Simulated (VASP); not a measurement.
# PbO in VASP: notebook, part 2 of 2

VASP 6.6.1. The steps go on from the part before.

## Step 5: Single point, PBE+D3(BJ)

This run uses another cell than the first one.

The input, INCAR:

```
  PREC = Accurate
  ENCUT = 520
  EDIFF = 1E-7
  ISMEAR = 0
  SIGMA = 0.02
  LREAL = F
  LASPH = T
  NELM = 80
  ALGO = Normal
  ISIF = 2
  LWAVE = F
  LCHARG = F
  LDIPOL = T
  IDIPOL = 3
  DIPOL = 0.5 0.5 0.500
  GGA = PE
  IVDW = 12
  NBANDS = 28
```

The input, KPOINTS:

```
Automatic mesh
0
Gamma
  6 6 1
```

The input, POSCAR:

```
PbO
1.0
    4.3330000000      0.0000000000      0.0000000000
    0.0000000000      4.3330000000      0.0000000000
    0.0000000000      0.0000000000     30.7493267952
Pb O
2 2
Direct
    0.5000000000      0.0000000000      0.4621129917
    0.0000000000      0.5000000000      0.5378870083
    0.0000000000      0.0000000000      0.5000000000
    0.5000000000      0.5000000000      0.5000000000
```

Potentials or basis: VASP PAW PBE potentials, release 64 (Pb_d, O).

Run with:

```console
$ cat potpaw_PBE.64/Pb_d/POTCAR potpaw_PBE.64/O/POTCAR > POTCAR
$ mpirun -np 1 vasp_std > vasp.out
```

OUTCAR:

```text
PREC = Accurate
   ENCUT = 520
   EDIFF = 1E-7
   ISMEAR = 0
   LREAL = F
   LASPH = T
   NELM = 80
   ISIF = 2
   GGA = PE
   IVDW = 12
 IVDW          = 12

 ion  position               nearest neighbor table
   1  0.500  0.000  0.462-   3 2.46   4 2.46   4 2.46   3 2.46   2 3.85   2 3.85   2 3.85   2 3.85

   2  0.000  0.500  0.538-   3 2.46   4 2.46   3 2.46   4 2.46   1 3.85   1 3.85   1 3.85   1 3.85

   3  0.000  0.000  0.500-   1 2.46   2 2.46   2 2.46   1 2.46
   4  0.500  0.500  0.500-   1 2.46   2 2.46   1 2.46   2 2.46

  LATTYP: Found a simple tetragonal cell.
 ALAT       =     4.3330000000
 C/A-ratio  =     7.0965443792

  Lattice vectors:

 A1 = (   4.3330000000,   0.0000000000,   0.0000000000)
 A2 = (   0.0000000000,   4.3330000000,   0.0000000000)
 A3 = (   0.0000000000,   0.0000000000,  30.7493267952)

Analysis of symmetry for initial positions (statically):
=====================================================================
 Subroutine PRICEL returns:
 Original cell was already a primitive cell.

 Routine SETGRP: Setting up the symmetry group for a
 simple tetragonal supercell.

 Subroutine GETGRP returns: Found 16 space group operations
 (whereof  8 operations were pure point group operations)
[... 163 lines left out ...]

 k-point     1 :       0.0000    0.0000    0.0000
  band No.  band energies     occupation
      1     -19.7242      2.00000
      2     -19.7145      2.00000
      3     -18.6593      2.00000
      4     -18.6593      2.00000
      5     -18.6525      2.00000
      6     -18.5752      2.00000
[... 299 lines left out ...]
     27       3.3448      0.00000
     28       3.3448      0.00000

------------------------ aborting loop because EDIFF is reached ----------------------------------------

 vacuum level on the upper side and lower side of the slab       (xc-potential included)        -0.006        -0.006

 Edisp (eV)   -0.48365

 E8    (eV) :    -0.2314

  FORCE on cell =-STRESS in cart. coord.  units (eV):
  Direction    XX          YY          ZZ          XY          YZ          ZX
  --------------------------------------------------------------------------------------
  -------------------------------------------------------------------------------------
  Total      -4.63010    -4.63010    -1.88074     0.00000     0.00000     0.00000
  in kB     -12.84956   -12.84956    -5.21946     0.00000     0.00000     0.00000
  external pressure =      -10.31 kB  Pullay stress =        0.00 kB

 VOLUME and BASIS-vectors are now :
 -----------------------------------------------------------------------------
  energy-cutoff  :      520.00
  volume of cell :      577.32
      direct lattice vectors                 reciprocal lattice vectors
     4.333000000  0.000000000  0.000000000     0.230786984  0.000000000  0.000000000
     0.000000000  4.333000000  0.000000000     0.000000000  0.230786984  0.000000000
     0.000000000  0.000000000 30.749326795     0.000000000  0.000000000  0.032521037

 POSITION                                       TOTAL-FORCE (eV/Angst)
 -----------------------------------------------------------------------------------
      2.16650      0.00000     14.20966         0.000000      0.000000      0.774701
      0.00000      2.16650     16.53966         0.000000      0.000000     -0.774701
      0.00000      0.00000     15.37466         0.000000      0.000000      0.000000
      2.16650      2.16650     15.37466         0.000000     -0.000000      0.000000
 -----------------------------------------------------------------------------------
    total drift:                                0.000000      0.000000      0.000000

  FREE ENERGIE OF THE ION-ELECTRON SYSTEM (eV)
  ---------------------------------------------------
  free  energy   TOTEN  =       -21.6528626821 eV

  energy  without entropy=      -21.6528626821  energy(sigma->0) =      -21.65286268

 vacuum level on the upper side and lower side of the slab         1.198         1.198
```

OSZICAR:

```text
N       E                     dE             d eps       ncg     rms          rms(c)
DAV:   1     0.383931558523E+03    0.38393E+03   -0.15491E+04   664   0.104E+03
DAV:   2     0.471035912882E+02   -0.33683E+03   -0.32921E+03   740   0.303E+02
DAV:   3    -0.240520230997E+02   -0.71156E+02   -0.70011E+02   808   0.144E+02
[... 19 lines left out ...]
DAV:  23    -0.211692073975E+02   -0.18595E-05   -0.46527E-08   516   0.234E-03    0.252E-04
DAV:  24    -0.211692080612E+02   -0.66364E-06   -0.15586E-08   512   0.756E-04    0.159E-04
DAV:  25    -0.211692081867E+02   -0.12553E-06   -0.32313E-09   504   0.556E-04    0.563E-05
DAV:  26    -0.211692083011E+02   -0.11444E-06   -0.15712E-09   444   0.275E-04    0.433E-05
DAV:  27    -0.211692083181E+02   -0.16939E-07    0.39974E-10   468   0.192E-04
   1 F= -.21652863E+02 E0= -.21652863E+02  d E =-.473334E-29
```

It took 3.9 min on 1 thread of Intel Xeon Platinum 8559C (Emerald Rapids), shared host; peak memory 0.61 GiB.

What came out:

| Item | Value |
| --- | --- |
| Free energy | -21.6529 eV |
| Largest force | 0.775 eV/Å |
| Band gap on the k mesh | 2.04 eV |
| Dispersion energy per atom | -0.121 eV |

Forces in eV/Å, atoms in the order of the input:
```
Pb   0.000  0.000  0.775
Pb   0.000  0.000 -0.775
O    0.000  0.000  0.000
O    0.000  0.000  0.000
```

Caveat: spin-orbit coupling is left out, which moves the levels of the heavy elements.

## Step 6: Single point, PBE+D3(BJ)

This run uses another cell than the first one.

The input, INCAR:

```
  PREC = Accurate
  ENCUT = 520
  EDIFF = 1E-6
  ISMEAR = 0
  SIGMA = 0.02
  LREAL = False
  LASPH = True
  NELM = 80
  ALGO = Normal
  ISIF = 2
  LWAVE = False
  LCHARG = False
  LDIPOL = True
  IDIPOL = 3
  DIPOL = 0.5 0.5 0.500
  GGA = PE
  IVDW = 12
  NBANDS = 28
```

The input, KPOINTS:

```
regular mesh
0
Gamma
  6 6 1
```

POSCAR: that of step 5 with these lines changed.

```diff
@@ -8,4 +8,4 @@
 Direct
-    0.5000000000      0.0000000000      0.4621129917
-    0.0000000000      0.5000000000      0.5378870083
+    0.5000000000      0.0000000000      0.4593974851
+    0.0000000000      0.5000000000      0.5406025149
     0.0000000000      0.0000000000      0.5000000000
```

Potentials or basis: VASP PAW PBE potentials, release 64 (Pb_d, O).

Run with:

```console
$ cat potpaw_PBE.64/Pb_d/POTCAR potpaw_PBE.64/O/POTCAR > POTCAR
$ mpirun -np 1 vasp_std > vasp.out
```

It took 3.3 min on 1 thread of Intel Xeon Platinum 8559C (Emerald Rapids), shared host; peak memory 0.58 GiB.

Results (log left out):

| Item | Value |
| --- | --- |
| Free energy | -21.4562 eV |
| Largest force | 1.705 eV/Å |
| Band gap on the k mesh | 2.11 eV |
| Dispersion energy per atom | -0.128 eV |

Forces in eV/Å, atoms in the order of the input:
```
Pb   0.000  0.000  1.705
Pb   0.000  0.000 -1.705
O    0.000  0.000  0.000
O    0.000  0.000  0.000
```

Levels at points of the mesh, in eV from the valence-band top:
| k point | band 16 | band 17 | band 18 | band 19 | band 20 | band 21 | band 22 | band 23 | band 24 | band 25 |
| --- | --- | --- | --- | --- | --- | --- | --- | --- | --- | --- |
| (0.00, 0.00, 0.00) | -2.63 | -0.68 | -0.66 | -0.66 | 0.00 | 2.11 | 2.15 | 4.12 | 4.19 | 4.42 |
| (0.50, 0.00, 0.00) | -1.95 | -1.69 | -1.69 | -0.52 | -0.52 | 3.15 | 3.15 | 4.06 | 4.06 | 5.95 |
| (0.50, 0.50, 0.00) | -2.05 | -1.27 | -1.27 | -0.13 | -0.13 | 2.75 | 2.75 | 4.64 | 4.64 | 5.38 |

Caveat: spin-orbit coupling is left out, which moves the levels of the heavy elements.

## Step 7: Single point, PBE+D3(BJ)

This run uses another cell than the first one.

The input, INCAR:

```
SYSTEM = PbO
PREC = Accurate
ENCUT = 520
EDIFF = 1E-7
ISMEAR = 0
SIGMA = 0.02
LREAL = .FALSE.
LASPH = .TRUE.
NELM = 60
ALGO = Normal
ISIF = 2
LWAVE = .FALSE.
LCHARG = .FALSE.
LDIPOL = .TRUE.
IDIPOL = 3
DIPOL = 0.5 0.5 0.500
GGA = PE
IVDW = 12
NBANDS = 28
```

The input, KPOINTS:

```
regular mesh
0
G
  6 6 1
  0 0 0
```

POSCAR: that of step 6 with these lines changed.

```diff
@@ -8,4 +8,4 @@
 Direct
-    0.5000000000      0.0000000000      0.4593974851
-    0.0000000000      0.5000000000      0.5406025149
+    0.5000000000      0.0000000000      0.4566657180
+    0.0000000000      0.5000000000      0.5433342820
     0.0000000000      0.0000000000      0.5000000000
```

Run with:

```console
$ cat potpaw_PBE.64/Pb_d/POTCAR potpaw_PBE.64/O/POTCAR > POTCAR
$ mpirun -np 1 vasp_std > vasp.out
```

Run time: 3.5 min. Hardware: 1 thread of Intel Xeon Platinum 8559C (Emerald Rapids), shared host; peak memory 0.6 GiB.

It converged, with:

| Quantity | Value |
| --- | --- |
| Free energy | -21.0956 eV |
| Largest force | 2.532 eV/Å |
| Band gap on the k mesh | 1.96 eV (least direct gap 2.12 eV) |
| Dispersion energy per atom | -0.128 eV |

Forces in eV/Å, atoms in the order of the input:
```
Pb   0.000  0.000  2.532
Pb   0.000  0.000 -2.532
O    0.000  0.000  0.000
O    0.000  0.000  0.000
```

Levels at points of the mesh, in eV from the valence-band top:
| k point | band 16 | band 17 | band 18 | band 19 | band 20 | band 21 | band 22 | band 23 | band 24 | band 25 |
| --- | --- | --- | --- | --- | --- | --- | --- | --- | --- | --- |
| (0.00, 0.00, 0.00) | -2.41 | -0.67 | -0.48 | -0.48 | -0.16 | 1.96 | 2.13 | 3.94 | 4.02 | 4.25 |
| (0.50, 0.00, 0.00) | -1.88 | -1.49 | -1.49 | -0.64 | -0.64 | 2.85 | 2.85 | 3.89 | 3.89 | 5.60 |
| (0.50, 0.50, 0.00) | -2.02 | -1.41 | -1.41 | 0.00 | 0.00 | 2.46 | 2.46 | 4.28 | 4.28 | 5.11 |

Caveat: spin-orbit coupling is left out, which moves the levels of the heavy elements.

## Step 8: Summary

```tsv
cell	gap on the mesh (eV)	largest force (eV/Å)
a = 4.226, b = 4.226, c = 30.749 Å, 4 atoms, atomic positions A	2.06	0.03
a = 4.226, b = 4.226, c = 30.749 Å, 4 atoms, atomic positions B	2.22	0.96
a = 4.226, b = 4.226, c = 30.749 Å, 4 atoms, atomic positions C	2.25	1.68
a = 4.333, b = 4.333, c = 30.749 Å, 4 atoms, atomic positions D	2.04	0.77
a = 4.333, b = 4.333, c = 30.749 Å, 4 atoms, atomic positions E	2.11	1.70
a = 4.333, b = 4.333, c = 30.749 Å, 4 atoms, atomic positions F	1.96	2.53
```

Alike in all rows: task single point; level PBE+D3(BJ); potentials or basis VASP PAW PBE potentials, release 64 (Pb_d, O); no spin polarisation; k mesh 6 × 6 × 1; cutoff (eV) 520; smearing gaussian 0.02 eV.

Caveats: spin-orbit coupling is left out, which moves the levels of the heavy elements.

Total energies depend on the potentials used, so only differences within one code and one set of settings carry meaning.
